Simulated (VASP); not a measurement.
Set up this calculation in VASP 6.6.1, as the native input.

```
Task                   : single point
Functional             : PBEsol
Potentials or basis    : VASP PAW PBE potentials, release 64 (Se)
Cutoff                 : 500 eV
k mesh                 : 4 × 4 × 4
Occupations            : gaussian, width 0.01 eV
Spin                   : no spin polarisation
Dipole correction      : no
Further INCAR settings : ALGO = Normal; EDIFF = 1e-06; NBANDS = 27
```

The structure of Se lies in POSCAR:

```
Se
1.0
    5.6247499422      3.2474508932      1.4885349391
   -5.6247499422      3.2474508932      1.4885349391
    0.0000000000     -6.4949017865      1.4885349391
Se
6
Direct
    0.8392979907      0.7150361889      0.0841377999
    0.7150361889      0.0841377999      0.8392979907
    0.0841377999      0.8392979907      0.7150361889
    0.1607020093      0.2849638111      0.9158622001
    0.2849638111      0.9158622001      0.1607020093
    0.9158622001      0.1607020093      0.2849638111
```

One way to write it, as run:

INCAR

```
SYSTEM = Se
ALGO = Normal
EDIFF = 1E-6
ENCUT = 500
GGA = PS
GGA_COMPAT = .False.
ISIF = 2
ISMEAR = 0
LASPH = .True.
LCHARG = .False.
LREAL = .False.
LWAVE = .False.
NBANDS = 27
NELM = 120
PREC = Accurate
SIGMA = 0.01
```

KPOINTS

```
k-points
0
Gamma
  4 4 4
  0 0 0
```

Potentials or basis: VASP PAW PBE potentials, release 64 (Se).

Launch:

```bash
$ cat potpaw_PBE.64/Se/POTCAR > POTCAR
$ mpirun -np 1 vasp_std > vasp.out
```

It gave:

* Pressure: -0.1 GPa
* Largest force: 0.269 eV/Å
* Band gap on the k mesh: 1.23 eV (least direct gap 1.49 eV)

Caveat: this functional lacks dispersion, which holds the molecules together, so the pressure and a relaxed volume are unreliable; the PAW data sets were made with another functional, which shifts forces and pressure a little.

Wall time 71 s on 1 thread of Intel Xeon 8481C (shared host), peak memory 0.33 GiB.
